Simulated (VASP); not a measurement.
# Al in VASP: single point with PBE+D3(BJ)

Aim: the single point of Al with PBE+D3(BJ).

All numbers are computed with VASP 6.6.1; they aren't measurements. Logs are shortened: lines on timing, memory, paths and dates and some standing lists are left out, and cuts for length are marked.

### Step 1. The cell of the first run

The cell holds a slab with vacuum, 4 atoms: a = 2.936 Å, b = 2.936 Å, c = 28.569 Å, α = 90.00°, β = 90.00°, γ = 120.00°.

### Step 2. Single point, PBE+D3(BJ)

The input, INCAR:

```
SYSTEM = Al
ALGO = Normal
DIPOL = 0.5 0.5 0.666
EDIFF = 1E-6
ENCUT = 400
GGA = PE
GGA_COMPAT = .FALSE.
IDIPOL = 3
ISIF = 2
ISMEAR = 1
IVDW = 12
LASPH = .TRUE.
LCHARG = .FALSE.
LDIPOL = .TRUE.
LREAL = .FALSE.
LWAVE = .FALSE.
NBANDS = 14
NELM = 120
NELMDL = -8
PREC = Accurate
SIGMA = 0.1
```

The input, KPOINTS:

```
k-points
0
G
  15 15 1
  0 0 0
```

The input, POSCAR:

```
Al
1.0
    2.9361876875      0.0000000000      0.0000000000
   -1.4680938438      2.5428131277      0.0000000000
    0.0000000000      0.0000000000     28.5689838006
Al
4
Direct
    0.6666666667      0.3333333333      0.5449795977
    0.3333333333      0.6666666667      0.6255473261
    0.0000000000      1.0000000000      0.7062515099
    0.6666666667      0.3333333333      0.7879346468
```

Potentials or basis: VASP PAW PBE potentials, release 64 (Al).

Launch:

```
> cat potpaw_PBE.64/Al/POTCAR > POTCAR
> mpirun -np 1 vasp_std > vasp.out
```

OUTCAR:

```text
SYSTEM = Al
   EDIFF = 1E-6
   ENCUT = 400
   GGA = PE
   ISIF = 2
   ISMEAR = 1
   IVDW = 12
   LASPH = .TRUE.
   LREAL = .FALSE.
   NELM = 120
   NELMDL = -8
   PREC = Accurate
 IVDW          = 12

 ion  position               nearest neighbor table
   1  0.667  0.333  0.545-   2 2.86   2 2.86   2 2.86
   2  0.333  0.667  0.626-   1 2.86   1 2.86   1 2.86   3 2.86   3 2.86   3 2.86
   3  0.000  0.000  0.706-   2 2.86   2 2.86   2 2.86   4 2.88   4 2.88   4 2.88
   4  0.667  0.333  0.788-   3 2.88   3 2.88   3 2.88

  LATTYP: Found a hexagonal cell.
 ALAT       =     2.9361876875
 C/A-ratio  =     9.7299583137

  Lattice vectors:

 A1 = (   2.9361876875,   0.0000000000,   0.0000000000)
 A2 = (  -1.4680938438,   2.5428131277,   0.0000000000)
 A3 = (   0.0000000000,   0.0000000000,  28.5689838006)

Analysis of symmetry for initial positions (statically):
=====================================================================
 Subroutine PRICEL returns:
 Original cell was already a primitive cell.

 Routine SETGRP: Setting up the symmetry group for a
 hexagonal supercell.

 Subroutine GETGRP returns: Found  6 space group operations
 (whereof  6 operations were pure point group operations)
 out of a pool of 24 trial point group operations.

The static configuration has the point symmetry C_3v.

Analysis of symmetry for dynamics (positions and initial velocities):
=====================================================================
 Subroutine PRICEL returns:
 Original cell was already a primitive cell.

 Routine SETGRP: Setting up the symmetry group for a
 hexagonal supercell.

 Subroutine GETGRP returns: Found  6 space group operations
 (whereof  6 operations were pure point group operations)
 out of a pool of 24 trial point group operations.

The dynamic configuration has the point symmetry C_3v.

 Subroutine INISYM returns: Found  6 space group operations
 (whereof  6 operations are pure point group operations),
 and found     1 'primitive' translations

----------------------------------------------------------------------------------------

                                     Primitive cell

  volume of cell :     213.3011

  direct lattice vectors                    reciprocal lattice vectors
     2.936187687  0.000000000  0.000000000     0.340577683  0.196632617  0.000000000
    -1.468093844  2.542813128  0.000000000     0.000000000  0.393265234  0.000000000
     0.000000000  0.000000000 28.568983801     0.000000000  0.000000000  0.035002995

  length of vectors
     2.936187687  2.936187688 28.568983801     0.393265234  0.393265234  0.035002995

[... 107 lines left out ...]
  Thomas-Fermi vector in A             =   1.688843
   LORBIT       =      0    0 simple, 1 ext, 2 COOP (PROOUT), +10 PAW based schemes
   GGA     = PE    functional components
   LHFCALC =     F    Hartree Fock is set to
   AEXX    =    0.0000 exact exchange contribution
   IVDW    =    12    specifies the selected vdW correction
   LEPSILON=     F    determine dielectric tensor
   LRPA    =     F    only Hartree local field effects (RPA)
 non-spin polarized calculation
 Methfessel and Paxton  Order N= 1 SIGMA  =   0.10
  energy-cutoff  :      400.00
  volume of cell :      213.30
 maximum number of plane-waves:      3898
 NGX is ok and might be reduce to    20

 dipolmoment           0.000000      0.000000      0.001202 electrons x Angstroem

 number of electron      12.0000000 magnetization

 dipolmoment           0.000000      0.000000     -0.000572 electrons x Angstroem

 Free energy of the ion-electron system (eV)
  ---------------------------------------------------
  ext. energy  EPLUGINS =         0.00000000
  ---------------------------------------------------
  free energy    TOTEN  =       -14.12500175 eV

  energy without entropy =      -14.12200103  energy(sigma->0) =      -14.12400151

 E-fermi :  -0.2158     XC(G=0):  -3.9081

 val. band max:       -0.2396725503   @ k =   0.3333   0.2000   0.0000
 cond. band min:      -0.2147767825   @ k =   0.4667   0.0667   0.0000
 fundamental gap:      0.0248957678
 Fermi energy:        -0.2158255991

 k-point     1 :       0.0000    0.0000    0.0000
  band No.  band energies     occupation
      1     -10.7113      2.00000
      2      -9.6338      2.00000
      3      -7.9785      2.00000
      4      -5.7122      2.00000
      5      -3.2989      2.00000
      6      -0.3800      2.04226
      7       2.1154      0.00000
      8       3.3901      0.00000
      9       3.7396      0.00000
     10       4.3905      0.00000
     11       4.5627      0.00000
     12       5.9403      0.00000
     13       6.0036      0.00000
     14       7.9142      0.00000
[... 377 lines left out ...]
      1      -4.4614      2.00000
      2      -4.4395      2.00000
      3      -3.4582      2.00000
      4      -3.4032      2.00000
      5      -2.0164      2.00000
      6      -1.5237      2.00000
      7      -0.2408      1.40901
      8       0.1808     -0.00000
      9       0.7565     -0.00000
     10       1.1788     -0.00000
     11       2.4417      0.00000
     12       2.7419      0.00000
     13       3.0025      0.00000
     14       4.6828      0.00000

 [... further k-points ...]

------------------------ aborting loop because EDIFF is reached ----------------------------------------

 vacuum level on the upper side and lower side of the slab       (xc-potential included)        -0.199        -0.187

 Edisp (eV)   -0.96454

 E8    (eV) :    -0.4464

  FORCE on cell =-STRESS in cart. coord.  units (eV):
  Direction    XX          YY          ZZ          XY          YZ          ZX
  --------------------------------------------------------------------------------------
  -------------------------------------------------------------------------------------
  Total      -3.60323    -3.60323    -1.29792     0.00000     0.00000    -0.00000
  in kB     -27.06513   -27.06513    -9.74914     0.00000     0.00000    -0.00000
  external pressure =      -21.29 kB  Pullay stress =        0.00 kB

 VOLUME and BASIS-vectors are now :
 -----------------------------------------------------------------------------
  energy-cutoff  :      400.00
  volume of cell :      213.30
      direct lattice vectors                 reciprocal lattice vectors
     2.936187687  0.000000000  0.000000000     0.340577683  0.196632617  0.000000000
    -1.468093844  2.542813128  0.000000000     0.000000000  0.393265234  0.000000000
     0.000000000  0.000000000 28.568983801     0.000000000  0.000000000  0.035002995

 POSITION                                       TOTAL-FORCE (eV/Angst)
 -----------------------------------------------------------------------------------
      1.46809      0.84760     15.56951         0.000000      0.000000      0.109656
     -0.00000      1.69521     17.87125        -0.000000      0.000000      0.141379
      0.00000      0.00000     20.17689         0.000000      0.000000     -0.056607
      1.46809      0.84760     22.51049         0.000000     -0.000000     -0.194428
 -----------------------------------------------------------------------------------
    total drift:                               -0.000000      0.000000     -0.000015

  FREE ENERGIE OF THE ION-ELECTRON SYSTEM (eV)
  ---------------------------------------------------
  free  energy   TOTEN  =       -15.0895427922 eV

  energy  without entropy=      -15.0865420648  energy(sigma->0) =      -15.08854255

 vacuum level on the upper side and lower side of the slab         3.622         3.634
```

OSZICAR:

```text
N       E                     dE             d eps       ncg     rms          rms(c)
DAV:   1     0.252542319828E+02    0.25254E+02   -0.32727E+03   756   0.481E+02
DAV:   2    -0.133109159313E+02   -0.38565E+02   -0.36143E+02  1102   0.907E+01
DAV:   3    -0.146532504918E+02   -0.13423E+01   -0.13258E+01   994   0.171E+01
DAV:   4    -0.147015338165E+02   -0.48283E-01   -0.48271E-01  1158   0.404E+00
[... 18 lines left out ...]
DAV:  23    -0.141249810223E+02   -0.13598E-04   -0.44891E-07   794   0.225E-03    0.159E-03
DAV:  24    -0.141249967168E+02   -0.15695E-04   -0.92538E-07   754   0.217E-03    0.470E-04
DAV:  25    -0.141249991616E+02   -0.24448E-05   -0.95450E-08   774   0.884E-04    0.321E-04
DAV:  26    -0.141250011643E+02   -0.20027E-05   -0.10732E-07   720   0.617E-04    0.330E-04
DAV:  27    -0.141250017533E+02   -0.58902E-06   -0.15844E-08   670   0.308E-04
   1 F= -.15089543E+02 E0= -.15088543E+02  d E =-.300073E-02
```

It took 89 s on 1 thread of Intel Xeon 8481C, shared host; peak memory 0.27 GiB.

What came out:

| Item | Value |
| --- | --- |
| Free energy | -15.0895 eV |
| Largest force | 0.194 eV/Å |
| Band gap on the k mesh | zero (bands 6 and 7 overlap by 1.90 eV) |
| Dispersion energy per atom | -0.241 eV |

Forces in eV/Å, atoms in the order of the input:
```
Al   0.000  0.000  0.110
Al   0.000  0.000  0.141
Al   0.000  0.000 -0.057
Al   0.000  0.000 -0.194
```

The gap in the log of VASP goes by the Fermi energy; the results here count the filled bands.